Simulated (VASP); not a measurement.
# MgSe (P6_3mc) in VASP: a series of runs, part 2 of 2

VASP 6.6.1.

## 4. Electric field gradients, PBE (27.35 Å³/atom)

This run uses another cell than the first one, of 27.35 Å³/atom.

Contents of INCAR:

```
SYSTEM = MgSe
ALGO = Normal
EDIFF = 1E-8
ENCUT = 520
GGA = PE
GGA_COMPAT = .False.
ISIF = 2
ISMEAR = -1
LASPH = .True.
LCHARG = .False.
LEFG = .True.
LREAL = .False.
LWAVE = .False.
NBANDS = 16
NELM = 120
PREC = Accurate
SIGMA = 0.01
```

Contents of KPOINTS:

```
k-points
0
Gamma
  7 7 4
  0 0 0
```

Contents of POSCAR:

```
MgSe
1.0
    4.2770192051      0.0000000000      0.0000000000
   -2.1385096026      3.7040072841      0.0000000000
    0.0000000000      0.0000000000      6.9064217726
Mg Se
2 2
Direct
    0.6666666667      0.3333333333      0.4983122400
    0.3333333333      0.6666666667      0.9983122400
    0.6666666667      0.3333333333      0.8766877600
    0.3333333333      0.6666666667      0.3766877600
```

Potentials or basis: VASP PAW PBE potentials, release 64 (Mg, Se).

Started as:

```
$ cat potpaw_PBE.64/Mg/POTCAR potpaw_PBE.64/Se/POTCAR > POTCAR
$ mpirun -np 1 vasp_std > vasp.out
```

OUTCAR:

```text
SYSTEM = MgSe
   EDIFF = 1E-8
   ENCUT = 520
   GGA = PE
   ISIF = 2
   ISMEAR = -1
   LASPH = .True.
   LREAL = .False.
   NELM = 120
   PREC = Accurate

 ion  position               nearest neighbor table
   1  0.667  0.333  0.498-   4 2.61   4 2.61   4 2.61   3 2.61
   2  0.333  0.667  0.998-   3 2.61   3 2.61   3 2.61   4 2.61
   3  0.667  0.333  0.877-   2 2.61   2 2.61   2 2.61   1 2.61
   4  0.333  0.667  0.377-   1 2.61   1 2.61   1 2.61   2 2.61

  LATTYP: Found a hexagonal cell.
 ALAT       =     4.2770192051
 C/A-ratio  =     1.6147745524

  Lattice vectors:

 A1 = (   4.2770192051,   0.0000000000,   0.0000000000)
 A2 = (  -2.1385096026,   3.7040072841,   0.0000000000)
 A3 = (   0.0000000000,   0.0000000000,   6.9064217726)

Analysis of symmetry for initial positions (statically):
=====================================================================
 Subroutine PRICEL returns:
 Original cell was already a primitive cell.

 Routine SETGRP: Setting up the symmetry group for a
 hexagonal supercell.

 Subroutine GETGRP returns: Found 12 space group operations
 (whereof  6 operations were pure point group operations)
 out of a pool of 24 trial point group operations.

The static configuration has the point symmetry C_3v.
 The point group associated with its full space group is C_6v.

Analysis of symmetry for dynamics (positions and initial velocities):
=====================================================================
 Subroutine PRICEL returns:
 Original cell was already a primitive cell.

 Routine SETGRP: Setting up the symmetry group for a
 hexagonal supercell.

 Subroutine GETGRP returns: Found 12 space group operations
 (whereof  6 operations were pure point group operations)
 out of a pool of 24 trial point group operations.

The dynamic configuration has the point symmetry C_3v.
 The point group associated with its full space group is C_6v.

 Subroutine INISYM returns: Found 12 space group operations
 (whereof  6 operations are pure point group operations),
 and found     1 'primitive' translations

----------------------------------------------------------------------------------------

                                     Primitive cell

  volume of cell :     109.4123

  direct lattice vectors                    reciprocal lattice vectors
     4.277019205  0.000000000  0.000000000     0.233807695  0.134988935  0.000000000
    -2.138509603  3.704007284  0.000000000     0.000000000  0.269977871  0.000000000
     0.000000000  0.000000000  6.906421773     0.000000000  0.000000000  0.144792779

  length of vectors
     4.277019205  4.277019205  6.906421773     0.269977871  0.269977871  0.144792779

  position of ions in fractional coordinates (direct lattice)
     0.666666667  0.333333333  0.498312240
     0.333333333  0.666666667  0.998312240
     0.666666667  0.333333333  0.876687760
     0.333333333  0.666666667  0.376687760

  ion indices of the primitive-cell ions
   primitive index   ion index
                 1           1
[... 89 lines left out ...]
   ISMEAR =    -1;   SIGMA  =   0.01  broadening in eV -4-tet -1-fermi 0-gaus
   EFERMI_NEDOS =   21; number of points for ismear=-14 and -15
   IALGO  =     38    algorithm
   IMIX   =      4    mixing-type and parameters
     AMIX     =   0.40;   BMIX     =  1.00
     AMIX_MAG =   1.60;   BMIX_MAG =  1.00
  volume/ion in A,a.u.               =      27.35       184.59
  Fermi-wavevector in a.u.,A,eV,Ry     =   0.862501  1.629890 10.121475  0.743907
  Thomas-Fermi vector in A             =   1.980312
   LORBIT       =      0    0 simple, 1 ext, 2 COOP (PROOUT), +10 PAW based schemes
   GGA     = PE    functional components
   LHFCALC =     F    Hartree Fock is set to
   AEXX    =    0.0000 exact exchange contribution
   IVDW    =     0    specifies the selected vdW correction
   LEPSILON=     F    determine dielectric tensor
   LRPA    =     F    only Hartree local field effects (RPA)
 non-spin polarized calculation
  energy-cutoff  :      520.00
  volume of cell :      109.41
 maximum number of plane-waves:      2972
 NGX is ok and might be reduce to    32
   NGX = 15   NGY = 15   NGZ = 25

 number of electron      15.9999998 magnetization

 Free energy of the ion-electron system (eV)
  ---------------------------------------------------
  ext. energy  EPLUGINS =         0.00000000
  ---------------------------------------------------
  free energy    TOTEN  =       -15.05600860 eV

  energy without entropy =      -15.05600860  energy(sigma->0) =      -15.05600860

 E-fermi :   0.7525     XC(G=0):  -8.0248

 val. band max:        0.4997670761   @ k =   0.0000   0.0000   0.0000
 cond. band min:       2.9892757769   @ k =   0.0000   0.0000   0.0000
 fundamental gap:      2.4895087008
 Fermi energy:         0.7524688399

 k-point     1 :       0.0000    0.0000    0.0000
  band No.  band energies     occupation
      1     -11.0447      2.00000
      2     -10.5176      2.00000
      3      -2.6124      2.00000
      4       0.0218      2.00000
      5       0.0218      2.00000
      6       0.4421      2.00000
[... 433 lines left out ...]
      3      -2.2716      2.00000
      4      -2.2716      2.00000
      5      -1.2128      2.00000
      6      -1.2128      2.00000
[... 8 lines left out ...]
     15       8.8114      0.00000
     16       8.8114      0.00000

------------------------ aborting loop because EDIFF is reached ----------------------------------------

  FORCE on cell =-STRESS in cart. coord.  units (eV):
  Direction    XX          YY          ZZ          XY          YZ          ZX
  --------------------------------------------------------------------------------------
  -------------------------------------------------------------------------------------
  Total       -0.4987594     -0.4987594     -0.4929840      0.0000000      0.0000000      0.0000000
  in kB       -7.3035756     -7.3035756     -7.2190038      0.0000000      0.0000000      0.0000000
  external PRESSURE =      -7.2753850 kB  Pullay stress =       0.0000000 kB

 VOLUME and BASIS-vectors are now :
 -----------------------------------------------------------------------------
  energy-cutoff  :      520.00
  volume of cell :      109.41
      direct lattice vectors                 reciprocal lattice vectors
     4.277019205  0.000000000  0.000000000     0.233807695  0.134988935  0.000000000
    -2.138509603  3.704007284  0.000000000     0.000000000  0.269977871  0.000000000
     0.000000000  0.000000000  6.906421773     0.000000000  0.000000000  0.144792779

 POSITION                                       TOTAL-FORCE (eV/Angst)
 -----------------------------------------------------------------------------------
      2.13851      1.23467      3.44155         0.000000      0.000000     -0.006424
     -0.00000      2.46934      6.89477        -0.000000      0.000000     -0.006424
      2.13851      1.23467      6.05478         0.000000     -0.000000      0.006424
     -0.00000      2.46934      2.60156        -0.000000     -0.000000      0.006424
 -----------------------------------------------------------------------------------
    total drift:                               -0.000000     -0.000000      0.000482

  FREE ENERGIE OF THE ION-ELECTRON SYSTEM (eV)
  ---------------------------------------------------
  free  energy   TOTEN  =       -15.0560085952 eV

  energy  without entropy=      -15.0560085952  energy(sigma->0) =      -15.05600860

 Electric field gradients (V/A^2)
---------------------------------------------------------------------
 ion       V_xx      V_yy      V_zz      V_xy      V_xz      V_yz
---------------------------------------------------------------------
   1      -0.385    -0.385     0.770     0.000     0.000    -0.000
   2      -0.385    -0.385     0.770     0.000    -0.000     0.000
   3       0.617     0.617    -1.234    -0.000     0.000    -0.000
   4       0.617     0.617    -1.234    -0.000    -0.000     0.000
---------------------------------------------------------------------

 Electric field gradients after diagonalization (V/A^2)
 (convention: |V_zz| > |V_xx| > |V_yy|)
----------------------------------------------------------------------
 ion       V_xx      V_yy      V_zz     asymmetry (V_yy - V_xx)/ V_zz
----------------------------------------------------------------------
   1      -0.385    -0.385     0.770       0.000
   2      -0.385    -0.385     0.770       0.000
   3       0.618     0.617    -1.234       0.001
   4       0.618     0.617    -1.234       0.001
----------------------------------------------------------------------

           NMR quadrupolar parameters

 Cq : quadrupolar parameter    Cq=e*Q*V_zz/h
 eta: asymmetry parameters     (V_yy - V_xx)/ V_zz
 Q  : nuclear electric quadrupole moment in mb (millibarn)
----------------------------------------------------------------------
 ion       Cq(MHz)       eta       Q (mb)
----------------------------------------------------------------------
   1       0.002       0.000       1.000
   2       0.002       0.000       1.000
   3      -0.003       0.001       1.000
   4      -0.003       0.001       1.000
----------------------------------------------------------------------
```

OSZICAR:

```text
N       E                     dE             d eps       ncg     rms          rms(c)
DAV:   1     0.612795221355E+02    0.61280E+02   -0.55261E+03   768   0.780E+02
DAV:   2    -0.968521163551E+01   -0.70965E+02   -0.64915E+02  1136   0.126E+02
DAV:   3    -0.157043566734E+02   -0.60191E+01   -0.59955E+01  1056   0.405E+01
DAV:   4    -0.157682027187E+02   -0.63846E-01   -0.63837E-01   872   0.504E+00
DAV:   5    -0.157687808834E+02   -0.57816E-03   -0.57816E-03  1040   0.497E-01    0.417E+00
DAV:   6    -0.151096422397E+02    0.65914E+00   -0.85932E-01   856   0.405E+00    0.253E+00
DAV:   7    -0.150437674597E+02    0.65875E-01   -0.35772E-01   960   0.260E+00    0.137E+00
DAV:   8    -0.150561161268E+02   -0.12349E-01   -0.19282E-02   808   0.833E-01    0.439E-01
DAV:   9    -0.150556282591E+02    0.48787E-03   -0.51711E-04  1000   0.137E-01    0.248E-01
DAV:  10    -0.150559824113E+02   -0.35415E-03   -0.15238E-03   800   0.168E-01    0.503E-02
DAV:  11    -0.150560034715E+02   -0.21060E-04   -0.12270E-04   904   0.545E-02    0.393E-02
DAV:  12    -0.150560084740E+02   -0.50025E-05   -0.33610E-05   960   0.268E-02    0.776E-03
DAV:  13    -0.150560087886E+02   -0.31459E-06   -0.12080E-06   960   0.529E-03    0.588E-03
DAV:  14    -0.150560085848E+02    0.20385E-06   -0.32682E-07   984   0.280E-03    0.140E-03
DAV:  15    -0.150560085890E+02   -0.41990E-08   -0.16898E-07   960   0.177E-03    0.495E-04
DAV:  16    -0.150560085952E+02   -0.62645E-08   -0.71425E-09   664   0.404E-04
   1 F= -.15056009E+02 E0= -.15056009E+02  d E =-.287023E-13
```

Run time: 21 s. Hardware: 1 thread of Intel Xeon 6975P-C (Granite Rapids), shared host; peak memory 0.24 GiB.

Results:

```
Free energy                             : -15.0560 eV
Pressure                                : -0.7 GPa
Largest force                           : 0.006 eV/Å
Band gap on the k mesh                  : 2.49 eV
Largest electric field gradient by atom : Mg +0.8; Se -1.2 V/Å²
```

Forces on the atoms (eV/Å):
```
Mg   0.000  0.000 -0.006
Mg   0.000  0.000 -0.006
Se   0.000  0.000  0.006
Se   0.000  0.000  0.006
```

Electric field gradients, principal values (V/Å²):
```
atom   least  middle  greatest (by size)
1 Mg  -0.385  -0.385               0.770
2 Mg  -0.385  -0.385               0.770
3 Se   0.617   0.618              -1.234
4 Se   0.617   0.618              -1.234
```

Caveat: without QUAD_EFG the Cq values of the log hold for a quadrupole moment of 1 mb, not for the nuclei.
